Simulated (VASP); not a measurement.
# LuAl3N4 (P-6m2) in VASP: further runs

LuAl3N4 is run at these levels: PBE; tasks: single point, relaxation of cell and atoms.

Program: VASP 6.6.1. These are calculated values, not measurements. Logs are shortened: lines on timing, memory, paths and dates and some standing lists are left out, and cuts for length are marked.

## 1. The cell of the first run

The structure is hexagonal, space group P-6m2 (No. 187). The conventional cell has a = 6.555 Å, b = 6.555 Å, c = 4.598 Å, α = 90.00°, β = 90.00°, γ = 120.00°. Within 2.7 Å of Lu (site symmetry -6m2) lie 3 N at 2.06 Å. Al (site symmetry mm2) has 3 N at 1.81 to 1.90 Å within 2.4 Å. Within 2.5 Å of N (site symmetry -6m2) lie 3 Al at 1.90 Å. N (site symmetry mm2) has 2 Al at 1.81 Å and 1 Lu at 2.06 Å within 2.4 Å.

The cell was generated, and may not be a known phase.

## 2. Single point, PBE

INCAR

```
SYSTEM = LuAl3N4
PREC = Accurate
ENCUT = 1330
EDIFF = 1E-6
ISMEAR = 0
SIGMA = 0.15
LREAL = .FALSE.
LASPH = .TRUE.
NELM = 120
ALGO = Normal
ISIF = 2
LWAVE = .FALSE.
LCHARG = .FALSE.
GGA = PE
NBANDS = 37
GGA_COMPAT = .FALSE.
```

KPOINTS

```
Automatic mesh
0
G
  3 3 3
  0 0 0
```

POSCAR

```
LuAl3N4
1.0
    6.5550269137      0.0000000000      0.0000000000
   -3.2775134569      5.6768198298      0.0000000000
    0.0000000000      0.0000000000      4.5976635464
Lu Al N
1 3 4
Direct
    0.0000000000      0.0000000000      0.5000000000
    0.4990076939      0.5009923061      0.5000000000
    0.4990076939      0.9980153877      0.5000000000
    0.0019846123      0.5009923061      0.5000000000
    0.6666666667      0.3333333333      0.5000000000
    0.1815779796      0.8184220204      0.5000000000
    0.1815779796      0.3631559591      0.5000000000
    0.6368440409      0.8184220204      0.5000000000
```

Potentials or basis: VASP PAW PBE potentials, release 64 (Lu, Al, N_h).

Command:

```console
$ cat potpaw_PBE.64/Lu/POTCAR potpaw_PBE.64/Al/POTCAR potpaw_PBE.64/N_h/POTCAR > POTCAR
$ mpirun -np 1 vasp_std > vasp.out
```

OUTCAR:

```text
SYSTEM = LuAl3N4
   PREC = Accurate
   ENCUT = 1330
   EDIFF = 1E-6
   ISMEAR = 0
   LREAL = .FALSE.
   LASPH = .TRUE.
   NELM = 120
   ISIF = 2
   GGA = PE

 ion  position               nearest neighbor table
   1  0.000  0.000  0.500-   8 2.06   7 2.06   6 2.06   3 3.28   4 3.28   2 3.28   2 3.28   3 3.28
                             4 3.28
   2  0.499  0.501  0.500-   7 1.81   8 1.81   5 1.90   4 3.26   3 3.26   1 3.28   1 3.28   4 3.30
                             3 3.30
   3  0.499  0.998  0.500-   6 1.81   8 1.81   5 1.90   4 3.26   2 3.26   1 3.28   1 3.28   4 3.30
                             2 3.30
   4  0.002  0.501  0.500-   7 1.81   6 1.81   5 1.90   2 3.26   3 3.26   1 3.28   1 3.28   2 3.30
                             3 3.30
   5  0.667  0.333  0.500-   4 1.90   2 1.90   3 1.90
   6  0.182  0.818  0.500-   3 1.81   4 1.81   1 2.06
   7  0.182  0.363  0.500-   2 1.81   4 1.81   1 2.06
   8  0.637  0.818  0.500-   3 1.81   2 1.81   1 2.06

  LATTYP: Found a hexagonal cell.
 ALAT       =     6.5550269137
 C/A-ratio  =     0.7013950678

  Lattice vectors:

 A1 = (   6.5550269137,   0.0000000000,   0.0000000000)
 A2 = (  -3.2775134569,   5.6768198298,   0.0000000000)
 A3 = (   0.0000000000,   0.0000000000,   4.5976635464)

Analysis of symmetry for initial positions (statically):
=====================================================================
 Subroutine PRICEL returns:
 Original cell was already a primitive cell.

 Routine SETGRP: Setting up the symmetry group for a
 hexagonal supercell.

 Subroutine GETGRP returns: Found 12 space group operations
 (whereof 12 operations were pure point group operations)
 out of a pool of 24 trial point group operations.

The static configuration has the point symmetry D_3h.

Analysis of symmetry for dynamics (positions and initial velocities):
=====================================================================
 Subroutine PRICEL returns:
 Original cell was already a primitive cell.

 Routine SETGRP: Setting up the symmetry group for a
 hexagonal supercell.

 Subroutine GETGRP returns: Found 12 space group operations
 (whereof 12 operations were pure point group operations)
 out of a pool of 24 trial point group operations.

The dynamic configuration has the point symmetry D_3h.

 Subroutine INISYM returns: Found 12 space group operations
 (whereof 12 operations are pure point group operations),
 and found     1 'primitive' translations

----------------------------------------------------------------------------------------

                                     Primitive cell

  volume of cell :     171.0869

  direct lattice vectors                    reciprocal lattice vectors
     6.555026914  0.000000000  0.000000000     0.152554675  0.088077483  0.000000000
    -3.277513457  5.676819830  0.000000000     0.000000000  0.176154965  0.000000000
     0.000000000  0.000000000  4.597663546     0.000000000  0.000000000  0.217501779

  length of vectors
     6.555026914  6.555026914  4.597663546     0.176154965  0.176154965  0.217501779

  position of ions in fractional coordinates (direct lattice)
     0.000000000  0.000000000  0.500000000
     0.499007694  0.500992306  0.500000000
     0.499007694  0.998015388  0.500000000
     0.001984612  0.500992306  0.500000000
     0.666666667  0.333333333  0.500000000
     0.181577980  0.818422020  0.500000000
     0.181577980  0.363155959  0.500000000
     0.636844041  0.818422020  0.500000000

  ion indices of the primitive-cell ions
   primitive index   ion index
                 1           1
                 2           2
                 3           3
                 4           4
                 5           5
                 6           6
                 7           7
                 8           8

----------------------------------------------------------------------------------------

 KPOINTS: Automatic mesh

Automatic generation of k-mesh.
 Grid dimensions read from file:
 generate k-points for:    3    3    3

 Generating k-lattice:

  Cartesian coordinates                     Fractional coordinates (reciprocal lattice)
     0.050851558  0.029359161  0.000000000     0.333333333 -0.000000000  0.000000000
     0.000000000  0.058718322  0.000000000     0.000000000  0.333333333  0.000000000
     0.000000000  0.000000000  0.072500593     0.000000000  0.000000000  0.333333333

  Length of vectors
     0.058718322  0.058718322  0.072500593

  Shift w.r.t. Gamma in fractional coordinates (k-lattice)
     0.000000000  0.000000000  0.000000000

 Subroutine IBZKPT returns following result:
 ===========================================

 Found      6 irreducible k-points:

 Following reciprocal coordinates:
            Coordinates               Weight
  0.000000  0.000000  0.000000      1.000000
  0.333333  0.000000  0.000000      6.000000
  0.333333  0.333333  0.000000      2.000000
  0.000000  0.000000  0.333333      2.000000
  0.333333  0.000000  0.333333     12.000000
  0.333333  0.333333  0.333333      4.000000
   k-points           NKPTS =      6   k-points in BZ     NKDIM =      6   number of bands    NBANDS=     37
   number of dos      NEDOS =    301   number of ions     NIONS =      8
   total plane-waves  NPLWV = 358400
   dimension x,y,z NGX =    80 NGY =   80 NGZ =   56
   dimension x,y,z NGXF=   160 NGYF=  160 NGZF=  112
   ions per type =               1   3   4
   NGX,Y,Z   is equivalent  to a cutoff of  20.29, 20.29, 20.25 a.u.
   NGXF,Y,Z  is equivalent  to a cutoff of  40.58, 40.58, 40.50 a.u.
 SYSTEM =  LuAl3N4
   PREC   = accura    normal or accurate (medium, high low for compatibility)
   ISTART =      0    job   : 0-new  1-cont  2-samecut
   ICHARG =      2    charge: 1-file 2-atom 10-const
   ISPIN  =      1    spin polarized calculation?
   LNONCOLLINEAR =      F non collinear calculations
   LSORBIT =      F    spin-orbit coupling
   LASPH  =      T    aspherical Exc in radial PAW
   ENCUT  = 1330.0 eV  97.75 Ry    9.89 a.u.  19.49 19.49 13.67*2*pi/ulx,y,z
   NELM   =    120;   NELMIN=  2; NELMDL= -5     # of ELM steps
   EDIFF  = 0.1E-05   stopping-criterion for ELM
   LREAL  =      F    real-space projection
   EDIFFG = 0.1E-04   stopping-criterion for IOM
   NSW    =      0    number of steps for IOM
   IBRION =     -1    ionic relax: 0-MD 1-quasi-New 2-CG
   NFREE  =      0    steps in history (QN), initial steepest desc. (CG)
   ISIF   =      2    stress and relaxation
   ISYM   =      2    0-nonsym 1-usesym 2-fastsym
   POTIM  = 0.5000    time-step for ionic-motion
   TEBEG  =    0.0;   TEEND  =   0.0 temperature during run
   PSTRESS=    0.0 pullay stress
   NELECT =      54.0000    total number of electrons
   NUPDOWN=      -1.0000    fix difference up-down
   EMIN   =  10.00;   EMAX   =-10.00  energy-range for DOS
   EFERMI =   0.00;   METHOD = LEGACY
   ISMEAR =     0;   SIGMA  =   0.15  broadening in eV -4-tet -1-fermi 0-gaus
   EFERMI_NEDOS =   21; number of points for ismear=-14 and -15
   IALGO  =     38    algorithm
   IMIX   =      4    mixing-type and parameters
     AMIX     =   0.40;   BMIX     =  1.00
     AMIX_MAG =   1.60;   BMIX_MAG =  1.00
  volume/ion in A,a.u.               =      21.39       144.32
  Fermi-wavevector in a.u.,A,eV,Ry     =   1.114638  2.106360 16.904120  1.242418
  Thomas-Fermi vector in A             =   2.251235
   LORBIT       =      0    0 simple, 1 ext, 2 COOP (PROOUT), +10 PAW based schemes
   GGA     = PE    functional components
   LHFCALC =     F    Hartree Fock is set to
   AEXX    =    0.0000 exact exchange contribution
   IVDW    =     0    specifies the selected vdW correction
   LEPSILON=     F    determine dielectric tensor
   LRPA    =     F    only Hartree local field effects (RPA)
 non-spin polarized calculation
 Gauss-broadening in eV      SIGMA  =   0.15
  energy-cutoff  :     1330.00
  volume of cell :      171.09
 maximum number of plane-waves:     18873
 NGX is ok and might be reduce to    80

 number of electron      54.0000000 magnetization

 Free energy of the ion-electron system (eV)
  ---------------------------------------------------
  ext. energy  EPLUGINS =         0.00000000
  ---------------------------------------------------
  free energy    TOTEN  =       -54.89420740 eV

  energy without entropy =      -54.89420295  energy(sigma->0) =      -54.89420518

 E-fermi :   1.3066     XC(G=0):  -7.7914

 val. band max:        0.8615536545   @ k =   0.3333   0.3333   0.3333
 cond. band min:       1.7119707562   @ k =   0.0000   0.0000   0.0000
 fundamental gap:      0.8504171017
 Fermi energy:         1.3066062541

 k-point     1 :       0.0000    0.0000    0.0000
  band No.  band energies     occupation
      1     -53.0436      2.00000
      2     -24.1975      2.00000
      3     -23.8551      2.00000
      4     -23.8551      2.00000
      5     -12.6807      2.00000
      6     -11.6469      2.00000
[... 29 lines left out ...]
     36       7.6943      0.00000
     37       8.3219      0.00000

 k-point     2 :       0.3333    0.0000    0.0000
  band No.  band energies     occupation
      1     -53.0436      2.00000
      2     -24.1975      2.00000
      3     -23.8563      2.00000
      4     -23.8554      2.00000
      5     -12.4074      2.00000
      6     -11.8179      2.00000
[... 29 lines left out ...]
     36       7.6764      0.00000
     37       7.9851      0.00000

 k-point     3 :       0.3333    0.3333    0.0000
  band No.  band energies     occupation
      1     -53.0436      2.00000
      2     -24.1975      2.00000
      3     -23.8566      2.00000
      4     -23.8559      2.00000
      5     -12.1595      2.00000
      6     -11.8706      2.00000
[... 29 lines left out ...]
     36       7.2635      0.00000
     37       8.0117      0.00000

 k-point     4 :       0.0000    0.0000    0.3333
  band No.  band energies     occupation
      1     -53.0435      2.00000
      2     -24.2049      2.00000
      3     -23.8544      2.00000
      4     -23.8544      2.00000
      5     -12.6555      2.00000
      6     -11.6344      2.00000
[... 29 lines left out ...]
     36       7.5225      0.00000
     37       7.5385      0.00000

 k-point     5 :       0.3333    0.0000    0.3333
  band No.  band energies     occupation
      1     -53.0435      2.00000
      2     -24.2049      2.00000
      3     -23.8556      2.00000
      4     -23.8547      2.00000
      5     -12.3848      2.00000
      6     -11.8014      2.00000
[... 29 lines left out ...]
     36       7.0890      0.00000
     37       7.5121      0.00000

 k-point     6 :       0.3333    0.3333    0.3333
  band No.  band energies     occupation
      1     -53.0435      2.00000
      2     -24.2049      2.00000
      3     -23.8558      2.00000
      4     -23.8552      2.00000
      5     -12.1412      2.00000
      6     -11.8503      2.00000
[... 29 lines left out ...]
     36       7.4570      0.00000
     37       7.4865      0.00000

------------------------ aborting loop because EDIFF is reached ----------------------------------------

  FORCE on cell =-STRESS in cart. coord.  units (eV):
  Direction    XX          YY          ZZ          XY          YZ          ZX
  --------------------------------------------------------------------------------------
  -------------------------------------------------------------------------------------
  Total        0.2375814      0.2375814      0.2443520     -0.0000000      0.0000000      0.0000000
  in kB        2.2248780      2.2248780      2.2882827     -0.0000000      0.0000000      0.0000000
  external PRESSURE =       2.2460129 kB  Pullay stress =       0.0000000 kB

 VOLUME and BASIS-vectors are now :
 -----------------------------------------------------------------------------
  energy-cutoff  :     1330.00
  volume of cell :      171.09
      direct lattice vectors                 reciprocal lattice vectors
     6.555026914  0.000000000  0.000000000     0.152554675  0.088077483  0.000000000
    -3.277513457  5.676819830  0.000000000     0.000000000  0.176154965  0.000000000
     0.000000000  0.000000000  4.597663546     0.000000000  0.000000000  0.217501779

 POSITION                                       TOTAL-FORCE (eV/Angst)
 -----------------------------------------------------------------------------------
      0.00000      0.00000      2.29883        -0.000000      0.000000     -0.000000
      1.62900      2.84404      2.29883         0.000099     -0.000057     -0.000000
      0.00000      5.66555      2.29883        -0.000000      0.000114     -0.000000
     -1.62900      2.84404      2.29883        -0.000099     -0.000057     -0.000000
      3.27751      1.89227      2.29883        -0.000000      0.000000     -0.000000
     -1.49214      4.64603      2.29883         0.069091     -0.039890      0.000000
      0.00000      2.06157      2.29883        -0.000000      0.079780     -0.000000
      1.49214      4.64603      2.29883        -0.069091     -0.039890      0.000000
 -----------------------------------------------------------------------------------
    total drift:                               -0.000001      0.000001      0.000000

  FREE ENERGIE OF THE ION-ELECTRON SYSTEM (eV)
  ---------------------------------------------------
  free  energy   TOTEN  =       -54.8942073980 eV

  energy  without entropy=      -54.8942029521  energy(sigma->0) =      -54.89420518
```

Run time: 2.9 min. Hardware: 1 thread of Intel Xeon 6975P-C (Granite Rapids), shared host; peak memory 0.76 GiB.

What came out:

```yaml
Free_energy: -54.8942 eV
Pressure: 0.2 GPa
Largest_force: 0.080 eV/Å
Band_gap_on_the_k_mesh: 0.85 eV (least direct gap 1.20 eV)
```

Forces in eV/Å, atoms in the order of the input:
```
Lu   0.000  0.000  0.000
Al   0.000  0.000  0.000
Al   0.000  0.000  0.000
Al   0.000  0.000  0.000
N    0.000  0.000  0.000
N    0.069 -0.040  0.000
N    0.000  0.080  0.000
N   -0.069 -0.040  0.000
```

Caveat: the k points lie up to 0.46 Å⁻¹ apart; spin-orbit coupling is left out, which moves the levels of the heavy elements.

(Continued in part 2 of 2.)
